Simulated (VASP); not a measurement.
# Cd (P6_3/mmc) in VASP: a series of runs, part 2 of 2

VASP 6.6.1.

### Step 5. Single point, PBE

Contents of INCAR:

```
SYSTEM = Cd
PREC = Accurate
ENCUT = 520
EDIFF = 1E-6
ISMEAR = 1
SIGMA = 0.2
LREAL = .False.
LASPH = .True.
NELM = 60
ALGO = Normal
ISIF = 2
LWAVE = .False.
LCHARG = .False.
GGA = PE
NBANDS = 19
```

Contents of KPOINTS:

```
regular mesh
0
Gamma
  12 12 6
  0 0 0
```

Contents of POSCAR:

```
Cd
1.0
    3.0007103730      0.0000000000      0.0000000000
   -1.5003551865      2.5986914124      0.0000000000
    0.0000000000      0.0000000000      5.9261569577
Cd
2
Direct
    0.3333333333      0.6666666667      0.2500000000
    0.6666666667      0.3333333333      0.7500000000
```

Potentials or basis: VASP PAW PBE potentials, release 64 (Cd).

Run with:

```
$ cat potpaw_PBE.64/Cd/POTCAR > POTCAR
$ mpirun -np 1 vasp_std > vasp.out
```

OUTCAR:

```text
SYSTEM = Cd
   PREC = Accurate
   ENCUT = 520
   EDIFF = 1E-6
   ISMEAR = 1
   LREAL = .False.
   LASPH = .True.
   NELM = 60
   ISIF = 2
   GGA = PE

 ion  position               nearest neighbor table
   1  0.333  0.667  0.250-   2 3.43   2 3.43   2 3.43   2 3.43   2 3.43   2 3.43
   2  0.667  0.333  0.750-   1 3.43   1 3.43   1 3.43   1 3.43   1 3.43   1 3.43

  LATTYP: Found a hexagonal cell.
 ALAT       =     3.0007103730
 C/A-ratio  =     1.9749180098

  Lattice vectors:

 A1 = (   3.0007103730,   0.0000000000,   0.0000000000)
 A2 = (  -1.5003551865,   2.5986914124,   0.0000000000)
 A3 = (   0.0000000000,   0.0000000000,   5.9261569577)

Analysis of symmetry for initial positions (statically):
=====================================================================
 Subroutine PRICEL returns:
 Original cell was already a primitive cell.

 Routine SETGRP: Setting up the symmetry group for a
 hexagonal supercell.

 Subroutine GETGRP returns: Found 24 space group operations
 (whereof 12 operations were pure point group operations)
 out of a pool of 24 trial point group operations.

The static configuration has the point symmetry D_3d.
 The point group associated with its full space group is D_6h.

Analysis of symmetry for dynamics (positions and initial velocities):
=====================================================================
 Subroutine PRICEL returns:
 Original cell was already a primitive cell.

 Routine SETGRP: Setting up the symmetry group for a
 hexagonal supercell.

 Subroutine GETGRP returns: Found 24 space group operations
 (whereof 12 operations were pure point group operations)
 out of a pool of 24 trial point group operations.

The dynamic configuration has the point symmetry D_3d.
 The point group associated with its full space group is D_6h.

 Subroutine INISYM returns: Found 24 space group operations
 (whereof 12 operations are pure point group operations),
 and found     1 'primitive' translations

----------------------------------------------------------------------------------------

                                     Primitive cell

  volume of cell :      46.2117

  direct lattice vectors                    reciprocal lattice vectors
     3.000710373  0.000000000  0.000000000     0.333254422  0.192404530  0.000000000
    -1.500355186  2.598691412  0.000000000     0.000000000  0.384809060  0.000000000
     0.000000000  0.000000000  5.926156958     0.000000000  0.000000000  0.168743421

  length of vectors
     3.000710373  3.000710373  5.926156958     0.384809060  0.384809060  0.168743421

  position of ions in fractional coordinates (direct lattice)
     0.333333333  0.666666667  0.250000000
     0.666666667  0.333333333  0.750000000

  ion indices of the primitive-cell ions
   primitive index   ion index
                 1           1
                 2           2

----------------------------------------------------------------------------------------

 KPOINTS: regular mesh

Automatic generation of k-mesh.
 Grid dimensions read from file:
 generate k-points for:   12   12    6

 Generating k-lattice:

  Cartesian coordinates                     Fractional coordinates (reciprocal lattice)
     0.027771202  0.016033711  0.000000000     0.083333333  0.000000000  0.000000000
     0.000000000  0.032067422  0.000000000     0.000000000  0.083333333  0.000000000
     0.000000000  0.000000000  0.028123904     0.000000000  0.000000000  0.166666667

  Length of vectors
     0.032067422  0.032067422  0.028123904

  Shift w.r.t. Gamma in fractional coordinates (k-lattice)
     0.000000000  0.000000000  0.000000000

 Subroutine IBZKPT returns following result:
 ===========================================

 Found     76 irreducible k-points:

 Following reciprocal coordinates:
            Coordinates               Weight
  0.000000  0.000000  0.000000      1.000000
  0.083333 -0.000000  0.000000      6.000000
  0.166667  0.000000  0.000000      6.000000
  0.250000  0.000000  0.000000      6.000000
  0.333333  0.000000  0.000000      6.000000
  0.416667  0.000000  0.000000      6.000000
[... 16 lines left out ...]
  0.250000  0.000000  0.166667     12.000000
  0.333333  0.000000  0.166667     12.000000
 [... further k-points ...]
   k-points           NKPTS =     76   k-points in BZ     NKDIM =     76   number of bands    NBANDS=     19
   number of dos      NEDOS =    301   number of ions     NIONS =      2
   total plane-waves  NPLWV =  27648
   dimension x,y,z NGX =    24 NGY =   24 NGZ =   48
   dimension x,y,z NGXF=    48 NGYF=   48 NGZF=   96
   ions per type =               2
   NGX,Y,Z   is equivalent  to a cutoff of  13.30, 13.30, 13.47 a.u.
   NGXF,Y,Z  is equivalent  to a cutoff of  26.59, 26.59, 26.93 a.u.
 SYSTEM =  Cd
   PREC   = accura    normal or accurate (medium, high low for compatibility)
   ISTART =      0    job   : 0-new  1-cont  2-samecut
   ICHARG =      2    charge: 1-file 2-atom 10-const
   ISPIN  =      1    spin polarized calculation?
   LNONCOLLINEAR =      F non collinear calculations
   LSORBIT =      F    spin-orbit coupling
   LASPH  =      T    aspherical Exc in radial PAW
   ENCUT  =  520.0 eV  38.22 Ry    6.18 a.u.   5.58  5.58 11.02*2*pi/ulx,y,z
   NELM   =     60;   NELMIN=  2; NELMDL= -5     # of ELM steps
   EDIFF  = 0.1E-05   stopping-criterion for ELM
   LREAL  =      F    real-space projection
   EDIFFG = 0.1E-04   stopping-criterion for IOM
   NSW    =      0    number of steps for IOM
   IBRION =     -1    ionic relax: 0-MD 1-quasi-New 2-CG
   NFREE  =      0    steps in history (QN), initial steepest desc. (CG)
   ISIF   =      2    stress and relaxation
   ISYM   =      2    0-nonsym 1-usesym 2-fastsym
   POTIM  = 0.5000    time-step for ionic-motion
   TEBEG  =    0.0;   TEEND  =   0.0 temperature during run
   PSTRESS=    0.0 pullay stress
   NELECT =      24.0000    total number of electrons
   NUPDOWN=      -1.0000    fix difference up-down
   EMIN   =  10.00;   EMAX   =-10.00  energy-range for DOS
   EFERMI =   0.00;   METHOD = LEGACY
   ISMEAR =     1;   SIGMA  =   0.20  broadening in eV -4-tet -1-fermi 0-gaus
   EFERMI_NEDOS =   21; number of points for ismear=-14 and -15
   IALGO  =     38    algorithm
   IMIX   =      4    mixing-type and parameters
     AMIX     =   0.40;   BMIX     =  1.00
     AMIX_MAG =   1.60;   BMIX_MAG =  1.00
  volume/ion in A,a.u.               =      23.11       155.93
  Fermi-wavevector in a.u.,A,eV,Ry     =   1.315915  2.486719 23.560298  1.731633
  Thomas-Fermi vector in A             =   2.446064
   LORBIT       =      0    0 simple, 1 ext, 2 COOP (PROOUT), +10 PAW based schemes
   GGA     = PE    functional components
   LHFCALC =     F    Hartree Fock is set to
   AEXX    =    0.0000 exact exchange contribution
   IVDW    =     0    specifies the selected vdW correction
   LEPSILON=     F    determine dielectric tensor
   LRPA    =     F    only Hartree local field effects (RPA)
 non-spin polarized calculation
 Methfessel and Paxton  Order N= 1 SIGMA  =   0.20
  energy-cutoff  :      520.00
  volume of cell :       46.21
 maximum number of plane-waves:      1271
 NGX is ok and might be reduce to    24

 number of electron      24.0000002 magnetization

 Free energy of the ion-electron system (eV)
  ---------------------------------------------------
  ext. energy  EPLUGINS =         0.00000000
  ---------------------------------------------------
  free energy    TOTEN  =        -1.50302116 eV

  energy without entropy =       -1.50188126  energy(sigma->0) =       -1.50264120

 E-fermi :   2.4705     XC(G=0): -10.6637

 val. band max:        2.4434577367   @ k =   0.1667   0.0833   0.1667
 cond. band min:       2.5844011799   @ k =   0.5000   0.0000   0.5000
 fundamental gap:      0.1409434432
 Fermi energy:         2.4705155613

 k-point     1 :       0.0000    0.0000    0.0000
  band No.  band energies     occupation
      1      -7.1945      2.00000
      2      -7.0210      2.00000
      3      -6.6348      2.00000
      4      -6.6348      2.00000
      5      -6.6008      2.00000
      6      -6.6008      2.00000
[... 11 lines left out ...]
     18      17.4196      0.00000
     19      18.1591      0.00000
[... 485 lines left out ...]
 k-point    24 :       0.3333    0.0000    0.1667
  band No.  band energies     occupation
      1      -7.1947      2.00000
      2      -7.0692      2.00000
      3      -6.7971      2.00000
      4      -6.5603      2.00000
      5      -6.3536      2.00000
      6      -6.2691      2.00000
[... 11 lines left out ...]
     18      14.0221      0.00000
     19      15.3927      0.00000

 [... further k-points ...]

------------------------ aborting loop because EDIFF is reached ----------------------------------------

  FORCE on cell =-STRESS in cart. coord.  units (eV):
  Direction    XX          YY          ZZ          XY          YZ          ZX
  --------------------------------------------------------------------------------------
  -------------------------------------------------------------------------------------
  Total        0.0643295      0.0643295      0.0558812      0.0000000     -0.0000000      0.0000000
  in kB        2.2303299      2.2303299      1.9374220      0.0000000     -0.0000000      0.0000000
  external PRESSURE =       2.1326939 kB  Pullay stress =       0.0000000 kB

 VOLUME and BASIS-vectors are now :
 -----------------------------------------------------------------------------
  energy-cutoff  :      520.00
  volume of cell :       46.21
      direct lattice vectors                 reciprocal lattice vectors
     3.000710373  0.000000000  0.000000000     0.333254422  0.192404530  0.000000000
    -1.500355186  2.598691412  0.000000000     0.000000000  0.384809060  0.000000000
     0.000000000  0.000000000  5.926156958     0.000000000  0.000000000  0.168743421

 POSITION                                       TOTAL-FORCE (eV/Angst)
 -----------------------------------------------------------------------------------
     -0.00000      1.73246      1.48154         0.000000     -0.000000      0.000000
      1.50036      0.86623      4.44462        -0.000000      0.000000      0.000000
 -----------------------------------------------------------------------------------
    total drift:                               -0.000000      0.000000     -0.000000

  FREE ENERGIE OF THE ION-ELECTRON SYSTEM (eV)
  ---------------------------------------------------
  free  energy   TOTEN  =        -1.5030211614 eV

  energy  without entropy=       -1.5018812628  energy(sigma->0) =       -1.50264120
```

OSZICAR:

```text
N       E                     dE             d eps       ncg     rms          rms(c)
DAV:   1     0.174047412072E+03    0.17405E+03   -0.13076E+04  2888   0.126E+03
DAV:   2     0.256166128202E+01   -0.17149E+03   -0.16485E+03  3002   0.330E+02
DAV:   3    -0.158416182362E+01   -0.41458E+01   -0.41378E+01  3291   0.585E+01
DAV:   4    -0.159164251861E+01   -0.74807E-02   -0.74801E-02  3203   0.232E+00
DAV:   5    -0.159166656795E+01   -0.24049E-04   -0.24049E-04  3164   0.127E-01    0.386E+00
DAV:   6    -0.150518847703E+01    0.86478E-01   -0.22508E-01  3164   0.551E+00    0.316E+00
DAV:   7    -0.150219960549E+01    0.29889E-02   -0.23448E-02  3151   0.140E+00    0.160E+00
DAV:   8    -0.150292554009E+01   -0.72593E-03   -0.34186E-03  3085   0.682E-01    0.861E-02
DAV:   9    -0.150297908429E+01   -0.53544E-04   -0.33629E-05  3305   0.584E-02    0.355E-02
DAV:  10    -0.150302125456E+01   -0.42170E-04   -0.38416E-05  3106   0.593E-02    0.355E-03
DAV:  11    -0.150302116137E+01    0.93189E-07   -0.29968E-08  1854   0.135E-03
   1 F= -.15030212E+01 E0= -.15026412E+01  d E =-.113990E-02
```

Run time: 36 s. Hardware: 1 thread of Intel Xeon Platinum 8259CL at 2.50GHz (Skylake/Cascade Lake), shared host; peak memory 0.2 GiB.

Results:

```yaml
Free_energy: -1.5030 eV
Pressure: 0.2 GPa
Band_gap_on_the_k_mesh: zero (bands 12 and 13 overlap by 4.11 eV)
```

Levels at points of the mesh, in eV from the Fermi level:
```
           k point  band 10  band 11  band 12  band 13  band 14  band 15
(0.00, 0.00, 0.00)    -8.41    -8.35    -3.49    -2.83     9.06    13.19
(0.50, 0.00, 0.00)    -8.11    -1.99    -1.58     1.68     2.70     3.04
(0.00, 0.00, 0.50)    -8.48    -7.04    -7.04     2.90     2.90    14.91
(0.50, 0.00, 0.50)    -8.11    -1.26    -1.26     0.11     0.11     7.38
```

### Step 6. The runs side by side

```csv
smearing,gap on the mesh (eV),pressure (GPa)
methfessel-paxton 0.01 eV,none,0.2
methfessel-paxton 0.03 eV,none,0.2
methfessel-paxton 0.1 eV,none,0.2
methfessel-paxton 0.2 eV,none,0.2
```

Alike in all rows: task single point; level PBE; potentials or basis VASP PAW PBE potentials, release 64 (Cd); no spin polarisation; cell as given; k mesh 12 × 12 × 6; cutoff (eV) 520.

Total energies depend on the potentials used, so only differences within one code and one set of settings carry meaning.

The gap in the log of VASP goes by the Fermi energy; the results here count the filled bands.